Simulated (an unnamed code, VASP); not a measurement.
**TaO3: VASP beside the unnamed code**

```
Ta O
1.0
     3.02835    0.00000    0.00000
    -1.51418    2.62263    0.00000
     0.00000    0.00000   19.25258
Ta O
1 3
Cartesian
  0.0000 0.0000 5.1263
  0.0000 1.7484 6.2526
  1.5142 0.8742 4.0000
  0.5047 1.4570 8.1226
```

Alike in both runs: task single point; functional PBE; dispersion D3(BJ); k mesh 9 × 9 × 1; occupations gaussian, width 0.1 eV; collinear spin.

|  | VASP | unnamed code |
| --- | --- | --- |
| version | VASP 6.6.1 | unnamed code |
| potentials or method | VASP PAW PBE potentials, release 64 (Ta_pv, O) | scalar-relativistic, plane waves, PAW |
| plane-wave cutoff (eV) | 520 | 420 |
| valence electrons in the cell | 29 | 31 |

```tsv
	VASP	unnamed code	unnamed code less VASP
gap on the k mesh at the Fermi level (eV)	none	none	-
rms of the force components (eV/Å)	0.494	0.527	+0.0335
net moment per atom (μB)	0.35	0.35	+0.001
size of the moment on the site where the two differ most (μB)	0.29	0.16	-0.129
work function, face that differs most (eV)	5.15	5.11	-0.041
```

Site moments also hang on the region over which each program counts them. Atom by atom the forces differ by 0.043 eV/Å (rms over components). A gap of «none» marks a metal or a gap that the smearing closes. VASP's potentials hold 29 valence electrons a cell and the unnamed code's 31, so a difference there can come from the potentials and not from the codes.

Neither program's run includes spin-orbit coupling.

Run times:

|  | VASP | unnamed code |
| --- | --- | --- |
| wall time | not given | 28 s |
| run on | 1 core | 1 thread |
| processor | virtual AMD Turin | Arm Neoverse V1 |
| launch command | `mpirun -np 1 vasp_std > vasp.out` | `dft run input.yaml --threads 1 --pin off --max-ram 3072MiB --backend cpu --events-out ev --progress --plain --runs-dir out` |

Each run was timed once on a shared host, so it is rough. A run may also have computed things that aren't shown. The unnamed code was a development build. These times show the scale of the cost.
